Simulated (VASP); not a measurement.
# Si in VASP: notebook

Si is run at these levels: PBE; tasks: single point.

All numbers are computed with VASP 6.6.1; they aren't measurements. Logs are shortened: lines on timing, memory, paths and dates and some standing lists are left out, and cuts for length are marked.

## Step 1: The cell of the first run

The cell holds a slab with vacuum, 17 atoms: a = 7.702 Å, b = 6.365 Å, c = 19.753 Å, α = 90.00°, β = 90.00°, γ = 90.00°.

## Step 2: Single point, PBE, collinear spin

INCAR

```
SYSTEM = Si
PREC = Accurate ; ENCUT = 520
EDIFF = 1E-7 ; ISMEAR = 0
SIGMA = 0.05 ; LREAL = Auto
LASPH = .True. ; NELM = 150
ALGO = Fast ; ISIF = 2
LWAVE = .False. ; LCHARG = .True.
ISPIN = 2 ; MAGMOM = 0 0 0 0 0 0 0 0 0 0 0 0 0 0 0 0 2
LORBIT = 11 ; LDIPOL = .True.
IDIPOL = 3 ; DIPOL = 0.5 0.5 0.324
GGA = PE ; LELF = .True.
LVHAR = .True. ; LVACPOTAV = .True.
NBANDS = 52
```

KPOINTS

```
Automatic mesh
0
Gamma
  4 4 1
  0 0 0
```

POSCAR

```
Si
1.0
    7.7021643869      0.0000000000      0.0000000000
    0.0000000000      6.3646811531      0.0000000000
    0.0000000000      0.0000000000     19.7525435111
Si
17
Direct
    0.0000000000      0.9370679262      0.2025055658
    0.5000000000      0.9370679262      0.2025055658
    0.0000000000      0.5629320738      0.2025055658
    0.5000000000      0.5629320738      0.2025055658
    0.2500000000      0.4370679262      0.2587875160
    0.7500000000      0.4370679262      0.2587875160
    0.2500000000      0.0629320738      0.2587875160
    0.7500000000      0.0629320738      0.2587875160
    0.2500000000      0.9333044689      0.3720589473
    0.7500000000      0.9333044689      0.3720589473
    0.2500000000      0.5666955311      0.3720589473
    0.7500000000      0.5666955311      0.3720589473
    0.0000000000      0.4259907554      0.4177964983
    0.5000000000      0.4259907554      0.4177964983
    0.0000000000      0.0740092446      0.4177964983
    0.5000000000      0.0740092446      0.4177964983
    0.2500000000      0.9259907554      0.4949740316
```

Potentials or basis: VASP PAW PBE potentials, release 64 (Si).

Run with:

```
> cat potpaw_PBE.64/Si/POTCAR > POTCAR
> mpirun -np 1 vasp_std > vasp.out
```

OUTCAR:

```text
SYSTEM = Si
   PREC = Accurate
   ENCUT = 520
   EDIFF = 1E-7
   ISMEAR = 0
   LREAL = Auto
   LASPH = .True.
   NELM = 150
   ISIF = 2
   ISPIN = 2
   LORBIT = 11
   GGA = PE

 ion  position               nearest neighbor table
   1  0.000  0.937  0.203-   7 2.36   8 2.36   3 2.38
   2  0.500  0.937  0.203-   7 2.36   8 2.36   4 2.38
   3  0.000  0.563  0.203-   5 2.36   6 2.36   1 2.38
   4  0.500  0.563  0.203-   5 2.36   6 2.36   2 2.38
   5  0.250  0.437  0.259-   3 2.36   4 2.36   7 2.38  11 2.38
   6  0.750  0.437  0.259-   3 2.36   4 2.36   8 2.38  12 2.38
   7  0.250  0.063  0.259-   1 2.36   2 2.36   5 2.38   9 2.38
   8  0.750  0.063  0.259-   1 2.36   2 2.36   6 2.38  10 2.38
   9  0.250  0.933  0.372-  15 2.31  16 2.31  11 2.33   7 2.38  17 2.43
  10  0.750  0.933  0.372-  15 2.31  16 2.31  12 2.33   8 2.38
  11  0.250  0.567  0.372-  13 2.31  14 2.31   9 2.33   5 2.38
  12  0.750  0.567  0.372-  13 2.31  14 2.31  10 2.33   6 2.38
  13  0.000  0.426  0.418-  15 2.24  12 2.31  11 2.31
  14  0.500  0.426  0.418-  16 2.24  12 2.31  11 2.31
  15  0.000  0.074  0.418-  13 2.24  10 2.31   9 2.31  17 2.63
  16  0.500  0.074  0.418-  14 2.24  10 2.31   9 2.31  17 2.63
  17  0.250  0.926  0.495-   9 2.43  15 2.63  16 2.63

  LATTYP: Found a simple orthorhombic cell.
 ALAT       =     6.3646811531
 B/A-ratio  =     1.2101414355
 C/A-ratio  =     3.1034615931

  Lattice vectors:

 A1 = (   0.0000000000,  -6.3646811531,   0.0000000000)
 A2 = (   7.7021643869,   0.0000000000,   0.0000000000)
 A3 = (   0.0000000000,   0.0000000000,  19.7525435111)

Analysis of symmetry for initial positions (statically):
=====================================================================
 Subroutine PRICEL returns:
 Original cell was already a primitive cell.

 Routine SETGRP: Setting up the symmetry group for a
 simple orthorhombic supercell.

 Subroutine GETGRP returns: Found  2 space group operations
 (whereof  1 operations were pure point group operations)
 out of a pool of  8 trial point group operations.

The static configuration has the point symmetry C_1 .
 The point group associated with its full space group is C_1h.

Analysis of symmetry for dynamics (positions and initial velocities):
=====================================================================
 Subroutine PRICEL returns:
 Original cell was already a primitive cell.

 Routine SETGRP: Setting up the symmetry group for a
 simple orthorhombic supercell.

 Subroutine GETGRP returns: Found  2 space group operations
 (whereof  1 operations were pure point group operations)
 out of a pool of  8 trial point group operations.

The dynamic configuration has the point symmetry C_1 .
 The point group associated with its full space group is C_1h.

Analysis of structural, dynamic, and magnetic symmetry:
=====================================================================
 Subroutine PRICEL returns:
 Original cell was already a primitive cell.

 Routine SETGRP: Setting up the symmetry group for a
 simple orthorhombic supercell.

 Subroutine GETGRP returns: Found  2 space group operations
 (whereof  1 operations were pure point group operations)
 out of a pool of  8 trial point group operations.

The overall configuration has the point symmetry C_1 .
 The point group associated with its full space group is C_1h.

 Subroutine INISYM returns: Found  2 space group operations
 (whereof  1 operations are pure point group operations),
 and found     1 'primitive' translations

----------------------------------------------------------------------------------------

                                     Primitive cell

  volume of cell :     968.3056

  direct lattice vectors                    reciprocal lattice vectors
     7.702164387  0.000000000  0.000000000     0.129833635  0.000000000  0.000000000
     0.000000000  6.364681153  0.000000000     0.000000000  0.157117061  0.000000000
     0.000000000  0.000000000 19.752543511     0.000000000  0.000000000  0.050626391

  length of vectors
     7.702164387  6.364681153 19.752543511     0.129833635  0.157117061  0.050626391

  position of ions in fractional coordinates (direct lattice)
     0.000000000  0.937067926  0.202505566
     0.500000000  0.937067926  0.202505566
     0.000000000  0.562932074  0.202505566
     0.500000000  0.562932074  0.202505566
     0.250000000  0.437067926  0.258787516
[... 82 lines left out ...]
   ISPIN  =      2    spin polarized calculation?
   LNONCOLLINEAR =      F non collinear calculations
   LSORBIT =      F    spin-orbit coupling
   LASPH  =      T    aspherical Exc in radial PAW
   ENCUT  =  520.0 eV  38.22 Ry    6.18 a.u.  14.32 11.83 36.73*2*pi/ulx,y,z
   NELM   =    150;   NELMIN=  2; NELMDL= -5     # of ELM steps
   EDIFF  = 0.1E-06   stopping-criterion for ELM
   LREAL  =      T    real-space projection
   EDIFFG = 0.1E-05   stopping-criterion for IOM
   NSW    =      0    number of steps for IOM
   IBRION =     -1    ionic relax: 0-MD 1-quasi-New 2-CG
   NFREE  =      0    steps in history (QN), initial steepest desc. (CG)
   ISIF   =      2    stress and relaxation
   ISYM   =      2    0-nonsym 1-usesym 2-fastsym
   POTIM  = 0.5000    time-step for ionic-motion
   TEBEG  =    0.0;   TEEND  =   0.0 temperature during run
   PSTRESS=    0.0 pullay stress
   NELECT =      68.0000    total number of electrons
   NUPDOWN=      -1.0000    fix difference up-down
   EMIN   =  10.00;   EMAX   =-10.00  energy-range for DOS
   EFERMI =   0.00;   METHOD = LEGACY
   ISMEAR =     0;   SIGMA  =   0.05  broadening in eV -4-tet -1-fermi 0-gaus
   EFERMI_NEDOS =   21; number of points for ismear=-14 and -15
   IALGO  =     68    algorithm
   IMIX   =      4    mixing-type and parameters
     AMIX     =   0.40;   BMIX     =  1.00
     AMIX_MAG =   1.60;   BMIX_MAG =  1.00
  volume/ion in A,a.u.               =      56.96       384.38
  Fermi-wavevector in a.u.,A,eV,Ry     =   0.675420  1.276358  6.206864  0.456192
  Thomas-Fermi vector in A             =   1.752430
   LORBIT       =     11    0 simple, 1 ext, 2 COOP (PROOUT), +10 PAW based schemes
   GGA     = PE    functional components
   LHFCALC =     F    Hartree Fock is set to
   AEXX    =    0.0000 exact exchange contribution
   IVDW    =     0    specifies the selected vdW correction
   LEPSILON=     F    determine dielectric tensor
   LRPA    =     F    only Hartree local field effects (RPA)
 spin polarized calculation
 RMM-DIIS sequential band-by-band and
 Gauss-broadening in eV      SIGMA  =   0.05
  energy-cutoff  :      520.00
  volume of cell :      968.31
 maximum number of plane-waves:     26115
 NGX is ok and might be reduce to    60

 dipolmoment           0.000000      0.000000      0.160100 electrons x Angstroem

 number of electron      67.9999999 magnetization       0.0000492

 dipolmoment           0.000000      0.000000     -0.084824 electrons x Angstroem

 Free energy of the ion-electron system (eV)
  ---------------------------------------------------
  ext. energy  EPLUGINS =         0.00000000
  ---------------------------------------------------
  free energy    TOTEN  =       -82.87502920 eV

  energy without entropy =      -82.86730138  energy(sigma->0) =      -82.87116529

 E-fermi :  -0.9170     XC(G=0):  -4.1128

 val. band max:       -0.9604780499   @ k =   0.5000   0.2500   0.0000
 cond. band min:      -0.9145639367   @ k =   0.2500   0.0000   0.0000
 fundamental gap:      0.0459141132
 Fermi energy:        -0.9170224490

 spin component 1

 k-point     1 :       0.0000    0.0000    0.0000
  band No.  band energies     occupation
      1     -12.8802      1.00000
      2     -11.5267      1.00000
      3     -11.0845      1.00000
      4     -10.4750      1.00000
      5     -10.2458      1.00000
      6      -9.4854      1.00000
[... 430 lines left out ...]
     45       2.2303      0.00000
     46       2.2665      0.00000
 Fermi energy:        -0.9170224490

 spin component 2

 k-point     1 :       0.0000    0.0000    0.0000
  band No.  band energies     occupation
      1     -12.8802      1.00000
      2     -11.5267      1.00000
      3     -11.0845      1.00000
      4     -10.4750      1.00000
      5     -10.2458      1.00000
      6      -9.4854      1.00000
[... 430 lines left out ...]
     45       2.2304      0.00000
     46       2.2665      0.00000
 [bands above 46 left out]

------------------------ aborting loop because EDIFF is reached ----------------------------------------

  FORCE on cell =-STRESS in cart. coord.  units (eV):
  Direction    XX          YY          ZZ          XY          YZ          ZX
  --------------------------------------------------------------------------------------
  -------------------------------------------------------------------------------------
  Total       -0.8538992     -1.2740326      0.5007680      0.0000000      0.7097940      0.0000000
  in kB       -1.4128783     -2.1080391      0.8285805      0.0000000      1.1744390      0.0000000
  external PRESSURE =      -0.8974456 kB  Pullay stress =       0.0000000 kB

 VOLUME and BASIS-vectors are now :
 -----------------------------------------------------------------------------
  energy-cutoff  :      520.00
  volume of cell :      968.31
      direct lattice vectors                 reciprocal lattice vectors
     7.702164387  0.000000000  0.000000000     0.129833635  0.000000000  0.000000000
     0.000000000  6.364681153  0.000000000     0.000000000  0.157117061  0.000000000
     0.000000000  0.000000000 19.752543511     0.000000000  0.000000000  0.050626391

 POSITION                                       TOTAL-FORCE (eV/Angst)
 -----------------------------------------------------------------------------------
      0.00000      5.96414      4.00000         0.085603     -0.575480      0.463691
      3.85108      5.96414      4.00000        -0.085603     -0.575480      0.463691
      0.00000      3.58288      4.00000         0.014270      0.609803      0.627996
      3.85108      3.58288      4.00000        -0.014270      0.609803      0.627996
      1.92554      2.78180      5.11171         0.000000      0.120564     -0.819663
      5.77662      2.78180      5.11171         0.000000     -0.071138     -0.596610
[... 9 lines left out ...]
      3.85108      0.47105      8.25254        -0.589829     -0.137100      0.915753
      1.92554      5.89364      9.77700         0.000000      0.014605      0.014093
 -----------------------------------------------------------------------------------
    total drift:                                0.000000     -0.000385     -0.027095

  FREE ENERGIE OF THE ION-ELECTRON SYSTEM (eV)
  ---------------------------------------------------
  free  energy   TOTEN  =       -82.8750291996 eV

  energy  without entropy=      -82.8673013758  energy(sigma->0) =      -82.87116529

 vacuum level on the upper side and lower side of the slab         3.564         3.877

 total charge

# of ion       s       p       d       tot
------------------------------------------
    1        0.794   0.838   0.000   1.632
    2        0.794   0.838   0.000   1.632
    3        0.797   0.831   0.000   1.628
    4        0.797   0.831   0.000   1.628
    5        0.769   0.884   0.000   1.653
    6        0.764   0.885   0.000   1.648
[... 9 lines left out ...]
   16        0.764   0.921   0.000   1.684
   17        0.910   0.633   0.000   1.543
--------------------------------------------------
tot         13.295  14.864   0.000  28.159

 magnetization (x)

# of ion       s       p       d       tot
------------------------------------------
    1        0.000   0.000   0.000   0.000
    2        0.000   0.000   0.000   0.000
    3       -0.000  -0.000   0.000  -0.000
    4       -0.000  -0.000   0.000  -0.000
    5        0.000   0.000   0.000   0.000
    6        0.000   0.000   0.000   0.000
[... 9 lines left out ...]
   16       -0.000  -0.000   0.000  -0.000
   17        0.000   0.000   0.000   0.000
--------------------------------------------------
tot          0.000   0.000   0.000   0.000
```

Run time: 65 min. Hardware: 1 thread of Oxide Virtual Turin-like, shared host; peak memory 1.5 GiB.

Results:

```yaml
Free_energy: -82.8750 eV
Largest_force: 1.492 eV/Å
Band_gap_on_the_k_mesh: zero (filled and empty bands overlap)
Net_moment: 0.00 μB per cell
Valence_electrons_inside_the_program's_atomic_spheres: Si 1.63, 1.65, 1.64, 1.72, 1.68, 1.69, 1.54 (each value once)
```

Forces on the atoms (eV/Å):
```
Si   0.086 -0.575  0.464
Si  -0.086 -0.575  0.464
Si   0.014  0.610  0.628
Si  -0.014  0.610  0.628
Si   0.000  0.121 -0.820
Si   0.000 -0.071 -0.597
Si   0.000 -0.138 -0.795
Si   0.000 -0.042 -0.451
Si   0.000 -0.194 -1.479
Si   0.000 -0.429 -0.211
Si   0.000  0.058  0.136
Si   0.000 -0.066 -0.043
Si   0.107  0.476  0.115
Si  -0.107  0.476  0.115
Si   0.590 -0.137  0.916
Si  -0.590 -0.137  0.916
Si   0.000  0.015  0.014
```

Levels at points of the mesh, in eV from the Fermi level:
Spin up:
| k point | band 32 | band 33 | band 34 | band 35 | band 36 | band 37 |
| --- | --- | --- | --- | --- | --- | --- |
| (0.00, 0.00, 0.00) | -0.38 | -0.36 | -0.21 | 0.04 | 0.28 | 0.73 |
| (0.50, 0.00, 0.00) | -0.64 | -0.60 | 0.10 | 0.42 | 0.48 | 0.85 |
| (0.00, 0.50, 0.00) | -0.91 | -0.79 | -0.10 | 0.03 | 0.23 | 0.43 |
| (0.50, 0.50, 0.00) | -0.51 | -0.49 | -0.24 | 0.13 | 0.23 | 0.41 |
Spin down:
| k point | band 30 | band 31 | band 32 | band 33 | band 34 | band 35 | band 36 | band 37 | band 38 | band 39 |
| --- | --- | --- | --- | --- | --- | --- | --- | --- | --- | --- |
| (0.00, 0.00, 0.00) | -0.93 | -0.82 | -0.38 | -0.36 | -0.21 | 0.04 | 0.28 | 0.73 | 0.95 | 1.45 |
| (0.50, 0.00, 0.00) | -1.64 | -1.00 | -0.64 | -0.60 | 0.10 | 0.42 | 0.48 | 0.85 | 1.20 | 1.73 |
| (0.00, 0.50, 0.00) | -1.17 | -1.13 | -0.91 | -0.79 | -0.10 | 0.03 | 0.23 | 0.43 | 0.90 | 1.14 |
| (0.50, 0.50, 0.00) | -1.55 | -0.94 | -0.51 | -0.49 | -0.24 | 0.13 | 0.23 | 0.41 | 0.51 | 1.90 |

## Step 3: Single point, PBE, collinear spin

INCAR

```
ALGO     = Normal         # electronic algorithm
DIPOL    = 0.5 0.5 0.325
EDIFF    = 1E-6           # SCF threshold, eV
ENCUT    = 520            # plane-wave cutoff, eV
GGA      = PE             # functional
IDIPOL   = 3            
ISIF     = 2              # what is computed and relaxed
ISMEAR   = 0              # smearing method
ISPIN    = 2              # spin polarisation
LASPH    = True           # aspherical terms in the spheres
LCHARG   = False          # write CHGCAR
LDIPOL   = True         
LORBIT   = 11             # projections on sites
LREAL    = Auto         
LWAVE    = False          # write WAVECAR
MAGMOM   = 0 0 0 0 0 0 0 0 0 0 0 0 0 0 0 0 2 # initial moments
NBANDS   = 52             # bands
NELM     = 150            # most SCF steps
PREC     = Accurate       # precision mode
SIGMA    = 0.05           # smearing width, eV
```

KPOINTS

```
k-points
0
Gamma
  4 4 1
```

POSCAR, as its differences from that of step 2:

```diff
@@ -24,2 +24,2 @@
     0.5000000000      0.0740092446      0.4177964983
-    0.2500000000      0.9259907554      0.4949740316
+    0.0000000000      0.9259907554      0.5235887116
```

Potentials or basis: VASP PAW PBE potentials, release 64 (Si).

Run with:

```
> cat potpaw_PBE.64/Si/POTCAR > POTCAR
> mpirun -np 1 vasp_std > vasp.out
```

It took 53 min on 1 thread of Oxide Virtual Turin-like, shared host; peak memory 1.4 GiB.

The run converged. Its results:

```
Free energy                                           : -82.1427 eV
Largest force                                         : 1.522 eV/Å
Band gap on the k mesh                                : zero (filled and empty bands overlap)
Net moment                                            : 0.00 μB per cell
Valence electrons inside the program's atomic spheres : Si 1.63, 1.65, 1.69, 1.68, 1.75, 1.54 (each value once)
```

Forces in eV/Å, atoms in the order of the input:
```
Si   0.000 -0.716  0.616
Si   0.000 -0.454  0.524
Si   0.000  0.712  0.621
Si   0.000  0.496  0.597
Si   0.032  0.032 -0.609
Si  -0.032  0.032 -0.609
Si   0.075 -0.033 -0.637
Si  -0.075 -0.033 -0.637
Si   0.221 -0.163 -0.373
Si  -0.221 -0.163 -0.373
Si  -0.117 -0.072 -0.130
Si   0.117 -0.072 -0.130
Si   0.000  1.421  0.543
Si   0.000  0.047  0.014
Si   0.000 -0.479  0.450
Si   0.000  0.008  0.151
Si   0.000 -0.565 -0.014
```

Levels at points of the mesh, in eV from the Fermi level:
Spin up:
```tsv
k point	band 30	band 31	band 32	band 33	band 34	band 35	band 36	band 37	band 38	band 39
(0.00, 0.00, 0.00)	-1.09	-0.85	-0.48	-0.21	-0.06	0.18	0.19	0.45	0.84	1.24
(0.50, 0.00, 0.00)	-1.43	-1.26	-0.54	-0.19	-0.02	0.17	0.51	0.82	0.98	1.29
(0.00, 0.50, 0.00)	-1.15	-1.08	-1.01	-0.66	-0.15	0.01	0.23	0.45	0.73	1.03
(0.50, 0.50, 0.00)	-1.58	-0.75	-0.59	-0.58	-0.16	0.07	0.22	0.44	0.60	0.77
```
Spin down:
```
           k point  band 30  band 31  band 32  band 33  band 34  band 35  band 36  band 37  band 38  band 39
(0.00, 0.00, 0.00)    -1.09    -0.85    -0.48    -0.21    -0.06     0.18     0.19     0.45     0.84     1.24
(0.50, 0.00, 0.00)    -1.43    -1.26    -0.54    -0.19    -0.01     0.17     0.51     0.82     0.98     1.29
(0.00, 0.50, 0.00)    -1.15    -1.08    -1.01    -0.66    -0.15     0.01     0.23     0.45     0.73     1.03
(0.50, 0.50, 0.00)    -1.58    -0.75    -0.59    -0.58    -0.16     0.07     0.22     0.44     0.60     0.77
```

The gap in the log of VASP goes by the Fermi energy; the results here count the filled bands.